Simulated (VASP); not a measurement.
Wanted: the native input for a VASP 6.6.1 run.

* Task: single point
* Functional: PBE
* Potentials or basis: VASP PAW PBE potentials, release 64 (In_d, B, H)
* Cutoff: 500 eV
* k mesh: 3 × 3 × 2
* Occupations: gaussian, width 0.15 eV
* Spin: no spin polarisation
* Dipole correction: no
* Further INCAR settings: ALGO = Normal; EDIFF = 1e-06; NBANDS = 34

The structure of In3B2H3 lies in POSCAR:

```
In3B2H3
1.0
    4.0588557115     -5.0415975566      0.0000000000
    4.0588557115      5.0415975566      0.0000000000
    0.0000000000      0.0000000000      6.6932012491
In B H
3 2 3
Direct
    0.0000000000      0.0000000000      0.5000000000
    0.6807028076      0.3192971924      0.5000000000
    0.3192971924      0.6807028076      0.5000000000
    0.0000000000      0.5000000000      0.5000000000
    0.5000000000      0.0000000000      0.5000000000
    0.0000000000      0.0000000000      0.0561562934
    0.0000000000      0.0000000000      0.9438437066
    0.5000000000      0.5000000000      0.5000000000
```

The cell was generated, and may not be a known phase.

The input as run:

INCAR

```
SYSTEM = In3B2H3
PREC     = Accurate       ! precision mode
ENCUT    = 500            ! plane-wave cutoff, eV
EDIFF    = 1E-6           ! SCF threshold, eV
ISMEAR   = 0              ! smearing method
SIGMA    = 0.15           ! smearing width, eV
LREAL    = .False.        ! projectors in reciprocal space
LASPH    = .True.         ! aspherical terms in the spheres
NELM     = 120            ! most SCF steps
ALGO     = Normal         ! electronic algorithm
ISIF     = 2              ! what is computed and relaxed
LWAVE    = .False.        ! write WAVECAR
LCHARG   = .False.        ! write CHGCAR
GGA      = PE             ! functional
NBANDS   = 34             ! bands
GGA_COMPAT= .False.
```

KPOINTS

```
regular mesh
0
Gamma
  3 3 2
  0 0 0
```

Potentials or basis: VASP PAW PBE potentials, release 64 (In_d, B, H).

Run with:

```console
$ cat potpaw_PBE.64/In_d/POTCAR potpaw_PBE.64/B/POTCAR potpaw_PBE.64/H/POTCAR > POTCAR
$ mpirun -np 1 vasp_std > vasp.out
```

Results of the run:

```yaml
Pressure: 0.0 GPa
Largest_force: 0.071 eV/Å
Band_gap_on_the_k_mesh: zero (bands 24 and 25 overlap by 0.85 eV)
```

Caveat: the k points lie up to 0.47 Å⁻¹ apart, too coarse for converged energies and pressures of a metal; spin-orbit coupling is left out, which moves the levels of the heavy elements.

Run time: 79 s on 1 thread of Intel(R) Xeon(R) Processor (Emerald Rapids), on a shared host, peak memory 0.35 GiB.
